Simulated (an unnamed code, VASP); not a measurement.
NbAs: VASP beside the unnamed code

```
Nb As
1.0
     0.00000    2.90400    2.90400
     2.90400    0.00000    2.90400
     2.90400    2.90400    0.00000
Nb As
1 1
Direct
  0.00000 0.00000 0.00000
  0.75000 0.75000 0.75000
```

Alike in both runs: functional PBE; k mesh 6 × 6 × 6; occupations gaussian, width 0.1 eV; no spin polarisation.

The unnamed code relaxed the structure, and its values are those at the end. VASP's run is a single point on that final structure, the one shown.

|  | VASP | unnamed code |
| --- | --- | --- |
| version | VASP 6.6.1 | unnamed code |
| potentials or method | VASP PAW PBE potentials, release 64 (Nb_sv, As) | scalar-relativistic, plane waves, PAW |
| plane-wave cutoff (eV) | 520 | 420 |
| valence electrons in the cell | 18 | 28 |

|  | VASP | unnamed code | unnamed code less VASP |
| --- | --- | --- | --- |
| gap on the k mesh at the Fermi level (eV) | none | none | - |
| pressure (GPa) | 0.3 | 0.3 | -0.05 |

A gap of «none» marks a metal or a gap that the smearing closes. VASP's potentials hold 18 valence electrons a cell and the unnamed code's 28, so a difference there can come from the potentials and not from the codes.

How long it took:

- unnamed code: 7.2 s of wall time on 1 thread of an Intel Xeon 6975P-C (Granite Rapids), started by `dft run input.yaml --threads 1 --pin off --max-ram 2560MiB --backend cpu --events-out ev --progress --plain --runs-dir out`.

Each run was timed once on a host shared with other jobs, which can slow it. The unnamed code's time covers its whole relaxation, of 6 steps. The unnamed code was a development build.
